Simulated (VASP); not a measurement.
# Fe in VASP: single point with PBE

Aim: the single point of Fe with PBE.

Everything below comes from runs of VASP 6.6.1. Logs are shortened: lines on timing, memory, paths and dates and some standing lists are left out, and cuts for length are marked.

## Step 1: The cell of the first run

The cell holds a slab with vacuum, 1 atom: a = 2.550 Å, b = 2.550 Å, c = 12.000 Å, α = 90.00°, β = 90.00°, γ = 90.00°.

## Step 2: Single point, PBE, non-collinear spin, typed start, spin-orbit coupling

Contents of INCAR:

```
SYSTEM = Fe
ALGO     = Normal         ! electronic algorithm
EDIFF    = 1E-6           ! SCF threshold, eV
ENCUT    = 520            ! plane-wave cutoff, eV
GGA      = PE             ! functional
GGA_COMPAT= .False.      
ISIF     = 2              ! what is computed and relaxed
ISMEAR   = -1             ! smearing method
LASPH    = .True.         ! aspherical terms in the spheres
LCHARG   = .False.        ! write CHGCAR
LMAXMIX  = 4              ! l up to which the mixer works
LORBIT   = 11             ! projections on sites
LORBMOM  = .True.       
LREAL    = .False.        ! projectors in reciprocal space
LSORBIT  = .True.         ! spin-orbit coupling
LWAVE    = .False.        ! write WAVECAR
MAGMOM   = 0.372 0 2.977  ! initial moments
NBANDS   = 19             ! bands
NELM     = 200            ! most SCF steps
NELMDL   = -8           
PREC     = Accurate       ! precision mode
SIGMA    = 0.1            ! smearing width, eV
```

Contents of KPOINTS:

```
k-points
0
Gamma
  4 4 1
  0 0 0
```

Contents of POSCAR:

```
Fe
1.0
    2.5500000000      0.0000000000      0.0000000000
    0.0000000000      2.5500000000      0.0000000000
    0.0000000000      0.0000000000     12.0000000000
Fe
1
Direct
    0.0000000000      0.0000000000      0.5000000000
```

Potentials or basis: VASP PAW PBE potentials, release 64 (Fe).

Run with:

```console
cat potpaw_PBE.64/Fe/POTCAR > POTCAR
mpirun -np 1 vasp_ncl > vasp.out
```

OUTCAR:

```text
SYSTEM = Fe
   EDIFF = 1E-6
   ENCUT = 520
   GGA = PE
   ISIF = 2
   ISMEAR = -1
   LASPH = .True.
   LORBIT = 11
   LREAL = .False.
   LSORBIT = .True.
   NELM = 200
   NELMDL = -8
   PREC = Accurate

 ion  position               nearest neighbor table
   1  0.000  0.000  0.500-

  LATTYP: Found a simple tetragonal cell.
 ALAT       =     2.5500000000
 C/A-ratio  =     4.7058823529

  Lattice vectors:

 A1 = (   2.5500000000,   0.0000000000,   0.0000000000)
 A2 = (   0.0000000000,   2.5500000000,   0.0000000000)
 A3 = (   0.0000000000,   0.0000000000,  12.0000000000)

Analysis of symmetry for initial positions (statically):
=====================================================================
 Subroutine PRICEL returns:
 Original cell was already a primitive cell.

 Routine SETGRP: Setting up the symmetry group for a
 simple tetragonal supercell.

 Subroutine GETGRP returns: Found 16 space group operations
 (whereof 16 operations were pure point group operations)
 out of a pool of 16 trial point group operations.

The static configuration has the point symmetry D_4h.

Analysis of symmetry for dynamics (positions and initial velocities):
=====================================================================
 Subroutine PRICEL returns:
 Original cell was already a primitive cell.

 Routine SETGRP: Setting up the symmetry group for a
 simple tetragonal supercell.

 Subroutine GETGRP returns: Found 16 space group operations
 (whereof 16 operations were pure point group operations)
 out of a pool of 16 trial point group operations.

The dynamic configuration has the point symmetry D_4h.

Analysis of structural, dynamic, and magnetic symmetry:
=====================================================================
 Subroutine PRICEL returns:
 Original cell was already a primitive cell.

 Routine SETGRP: Setting up the symmetry group for a
 simple tetragonal supercell.

 Subroutine GETGRP returns: Found  2 space group operations
 (whereof  2 operations were pure point group operations)
 out of a pool of 16 trial point group operations.

The overall configuration has the point symmetry S_2 .

 Subroutine INISYM returns: Found  2 space group operations
 (whereof  2 operations are pure point group operations),
 and found     1 'primitive' translations

----------------------------------------------------------------------------------------

                                     Primitive cell

  volume of cell :      78.0300

  direct lattice vectors                    reciprocal lattice vectors
     2.550000000  0.000000000  0.000000000     0.392156863  0.000000000  0.000000000
     0.000000000  2.550000000  0.000000000     0.000000000  0.392156863  0.000000000
     0.000000000  0.000000000 12.000000000     0.000000000  0.000000000  0.083333333

  length of vectors
     2.550000000  2.550000000 12.000000000     0.392156863  0.392156863  0.083333333

  position of ions in fractional coordinates (direct lattice)
     0.000000000  0.000000000  0.500000000

  ion indices of the primitive-cell ions
   primitive index   ion index
                 1           1

----------------------------------------------------------------------------------------

 KPOINTS: k-points

Automatic generation of k-mesh.
 Grid dimensions read from file:
 generate k-points for:    4    4    1

 Generating k-lattice:

  Cartesian coordinates                     Fractional coordinates (reciprocal lattice)
     0.098039216  0.000000000  0.000000000     0.250000000  0.000000000  0.000000000
     0.000000000  0.098039216  0.000000000     0.000000000  0.250000000  0.000000000
     0.000000000  0.000000000  0.083333333     0.000000000  0.000000000  1.000000000

  Length of vectors
     0.098039216  0.098039216  0.083333333

  Shift w.r.t. Gamma in fractional coordinates (k-lattice)
     0.000000000  0.000000000  0.000000000

 Subroutine IBZKPT returns following result:
 ===========================================

 Found     10 irreducible k-points:

 Following reciprocal coordinates:
            Coordinates               Weight
  0.000000  0.000000  0.000000      1.000000
  0.250000  0.000000  0.000000      2.000000
  0.000000  0.250000  0.000000      2.000000
  0.500000  0.000000  0.000000      1.000000
  0.000000  0.500000  0.000000      1.000000
  0.250000  0.250000  0.000000      2.000000
 -0.250000  0.250000  0.000000      2.000000
  0.500000  0.250000  0.000000      2.000000
 -0.250000  0.500000  0.000000      2.000000
  0.500000  0.500000  0.000000      1.000000
   k-points           NKPTS =     10   k-points in BZ     NKDIM =     10   number of bands    NBANDS=     19
   number of dos      NEDOS =    301   number of ions     NIONS =      1
   total plane-waves  NPLWV =  36000
   dimension x,y,z NGX =    20 NGY =   20 NGZ =   90
   dimension x,y,z NGXF=    40 NGYF=   40 NGZF=  180
   ions per type =               1
   NGX,Y,Z   is equivalent  to a cutoff of  13.04, 13.04, 12.47 a.u.
   NGXF,Y,Z  is equivalent  to a cutoff of  26.08, 26.08, 24.94 a.u.
 SYSTEM =  Fe
   PREC   = accura    normal or accurate (medium, high low for compatibility)
   ISTART =      0    job   : 0-new  1-cont  2-samecut
   ICHARG =      2    charge: 1-file 2-atom 10-const
   ISPIN  =      1    spin polarized calculation?
   LNONCOLLINEAR =      T non collinear calculations
   LSORBIT =      T    spin-orbit coupling
   LASPH  =      T    aspherical Exc in radial PAW
   ENCUT  =  520.0 eV  38.22 Ry    6.18 a.u.   4.74  4.74 22.31*2*pi/ulx,y,z
   NELM   =    200;   NELMIN=  2; NELMDL= -8     # of ELM steps
   EDIFF  = 0.1E-05   stopping-criterion for ELM
   LREAL  =      F    real-space projection
[... 7 lines left out ...]
   TEBEG  =    0.0;   TEEND  =   0.0 temperature during run
   PSTRESS=    0.0 pullay stress
   NELECT =       8.0000    total number of electrons
   NUPDOWN=      -1.0000    fix difference up-down
   EMIN   =  10.00;   EMAX   =-10.00  energy-range for DOS
   EFERMI =   0.00;   METHOD = LEGACY
   ISMEAR =    -1;   SIGMA  =   0.10  broadening in eV -4-tet -1-fermi 0-gaus
   EFERMI_NEDOS =   21; number of points for ismear=-14 and -15
   IALGO  =     38    algorithm
   IMIX   =      4    mixing-type and parameters
     AMIX     =   0.40;   BMIX     =  1.00
     AMIX_MAG =   1.60;   BMIX_MAG =  1.00
  volume/ion in A,a.u.               =      78.03       526.57
  Fermi-wavevector in a.u.,A,eV,Ry     =   0.766216  1.447937  7.987793  0.587086
  Thomas-Fermi vector in A             =   1.866506
   LORBIT       =     11    0 simple, 1 ext, 2 COOP (PROOUT), +10 PAW based schemes
   GGA     = PE    functional components
   LHFCALC =     F    Hartree Fock is set to
   AEXX    =    0.0000 exact exchange contribution
   IVDW    =     0    specifies the selected vdW correction
   LEPSILON=     F    determine dielectric tensor
   LRPA    =     F    only Hartree local field effects (RPA)
  energy-cutoff  :      520.00
  volume of cell :       78.03
 maximum number of plane-waves:      4236
 NGX is ok and might be reduce to    20
   NGX =  9   NGY =  9   NGZ = 45

 number of electron       7.9999997 magnetization       0.3849301     -0.0000090      3.1016305

 number of electron       7.9999997 magnetization       0.3845244      0.0000213      3.1016778

 Free energy of the ion-electron system (eV)
  ---------------------------------------------------
  ext. energy  EPLUGINS =         0.00000000
  ---------------------------------------------------
  free energy    TOTEN  =        -6.28874504 eV

  energy without entropy =       -6.23661211  energy(sigma->0) =       -6.26267857

 E-fermi :  -2.5603     XC(G=0):  -3.6319

 val. band max:       -2.5715265415   @ k =  -0.2500   0.2500   0.0000
 cond. band min:      -2.3278554253   @ k =   0.0000   0.0000   0.0000
 fundamental gap:      0.2436711162
 Fermi energy:        -2.5603347628

 k-point     1 :       0.0000    0.0000    0.0000
  band No.  band energies     occupation
      1      -7.8667      1.00000
      2      -7.2321      1.00000
      3      -6.0654      1.00000
      4      -5.5676      1.00000
      5      -4.2618      1.00000
      6      -4.1993      1.00000
[... 11 lines left out ...]
     18       2.7569      0.00000
     19       3.4395      0.00000

 k-point     2 :       0.2500    0.0000    0.0000
  band No.  band energies     occupation
      1      -6.6400      1.00000
      2      -5.7307      1.00000
      3      -5.3036      1.00000
      4      -5.1722      1.00000
      5      -5.1470      1.00000
      6      -4.1717      1.00000
[... 11 lines left out ...]
     18       4.3267      0.00000
     19       4.7669      0.00000

 k-point     3 :       0.0000    0.2500    0.0000
  band No.  band energies     occupation
      1      -6.6400      1.00000
      2      -5.7307      1.00000
      3      -5.3038      1.00000
      4      -5.1722      1.00000
      5      -5.1467      1.00000
      6      -4.1746      1.00000
[... 126 lines left out ...]
      1      -5.7426      1.00000
      2      -5.5435      1.00000
      3      -5.0845      1.00000
      4      -4.7702      1.00000
      5      -4.2240      1.00000
      6      -3.3930      0.99976
[... 11 lines left out ...]
     18       6.7407      0.00000
     19       8.1284      0.00000

 k-point    10 :       0.5000    0.5000    0.0000
  band No.  band energies     occupation
      1      -6.4630      1.00000
      2      -5.3455      1.00000
      3      -5.2897      1.00000
      4      -4.7649      1.00000
      5      -4.1298      1.00000
      6      -2.8459      0.94563
[... 11 lines left out ...]
     18       8.5888      0.00000
     19       9.0007      0.00000

------------------------ aborting loop because EDIFF is reached ----------------------------------------

  FORCE on cell =-STRESS in cart. coord.  units (eV):
  Direction    XX          YY          ZZ          XY          YZ          ZX
  --------------------------------------------------------------------------------------
  -------------------------------------------------------------------------------------
  Total       -2.0501573     -2.0502265     -0.0003096     -0.0000184     -0.0000246     -0.0001713
  in kB      -42.0955473    -42.0969685     -0.0063567     -0.0003785     -0.0005042     -0.0035166
  external PRESSURE =     -28.0662908 kB  Pullay stress =       0.0000000 kB

 VOLUME and BASIS-vectors are now :
 -----------------------------------------------------------------------------
  energy-cutoff  :      520.00
  volume of cell :       78.03
      direct lattice vectors                 reciprocal lattice vectors
     2.550000000  0.000000000  0.000000000     0.392156863  0.000000000  0.000000000
     0.000000000  2.550000000  0.000000000     0.000000000  0.392156863  0.000000000
     0.000000000  0.000000000 12.000000000     0.000000000  0.000000000  0.083333333

 POSITION                                       TOTAL-FORCE (eV/Angst)
 -----------------------------------------------------------------------------------
      0.00000      0.00000      6.00000         0.000000      0.000000      0.000000
 -----------------------------------------------------------------------------------
    total drift:                                0.000000      0.000000     -0.000000

  FREE ENERGIE OF THE ION-ELECTRON SYSTEM (eV)
  ---------------------------------------------------
  free  energy   TOTEN  =        -6.2887450426 eV

  energy  without entropy=       -6.2366121054  energy(sigma->0) =       -6.26267857

 orbital moment (x)

 # of ion     p       d       tot
 ----------------------------------------
  1        -0.000   0.011   0.011
 ----------------------------------------
           -0.000   0.011   0.011

 orbital moment (y)

 # of ion     p       d       tot
 ----------------------------------------
  1        -0.000   0.000   0.000
 ----------------------------------------
           -0.000   0.000   0.000

 orbital moment (z)

 # of ion     p       d       tot
 ----------------------------------------
  1        -0.001   0.100   0.099
 ----------------------------------------
           -0.001   0.100   0.099

 Spin-Orbit-Coupling matrix elements

 Ion:    1  E_soc:     -0.0126745
 l=   1
     0.0000000    -0.0001023    -0.0001260
    -0.0001023     0.0000000    -0.0001025
    -0.0001260    -0.0001025     0.0000000
 l=   2
     0.0000000    -0.0003954     0.0000000    -0.0003931    -0.0013354
    -0.0003954     0.0000000    -0.0012692    -0.0005830    -0.0003779
     0.0000000    -0.0012692     0.0000000    -0.0012762     0.0000000
    -0.0003931    -0.0005830    -0.0012762     0.0000000    -0.0003763
    -0.0013354    -0.0003779     0.0000000    -0.0003763     0.0000000
 l=   3
     0.0000000     0.0000000     0.0000000     0.0000000     0.0000000     0.0000000     0.0000000
     0.0000000     0.0000000     0.0000000     0.0000000     0.0000000     0.0000000     0.0000000
     0.0000000     0.0000000     0.0000000     0.0000000     0.0000000     0.0000000     0.0000000
     0.0000000     0.0000000     0.0000000     0.0000000     0.0000000     0.0000000     0.0000000
     0.0000000     0.0000000     0.0000000     0.0000000     0.0000000     0.0000000     0.0000000
     0.0000000     0.0000000     0.0000000     0.0000000     0.0000000     0.0000000     0.0000000
     0.0000000     0.0000000     0.0000000     0.0000000     0.0000000     0.0000000     0.0000000

 total charge

# of ion       s       p       d       tot
------------------------------------------
    1        0.452   0.196   6.117   6.765

 magnetization (x)

# of ion       s       p       d       tot
------------------------------------------
    1        0.006  -0.001   0.371   0.376

 magnetization (y)

# of ion       s       p       d       tot
------------------------------------------
    1        0.000   0.000   0.000   0.000

 magnetization (z)

# of ion       s       p       d       tot
------------------------------------------
    1        0.050  -0.007   2.995   3.038
```

Wall time 4.9 min (1 thread of Intel Xeon 8481C, shared host); peak memory 0.33 GiB.

What came out:

- Free energy: -6.2887 eV
- Net moment: 3.13 μB per cell
- Valence electrons inside the program's atomic spheres: Fe 6.76

Moments on the atoms (μB; x, y, z):
```
Fe  0.38 0.00 3.04
```

Caveat: the k points lie up to 0.62 Å⁻¹ apart; there is no dipole correction, which matters where the two faces differ.
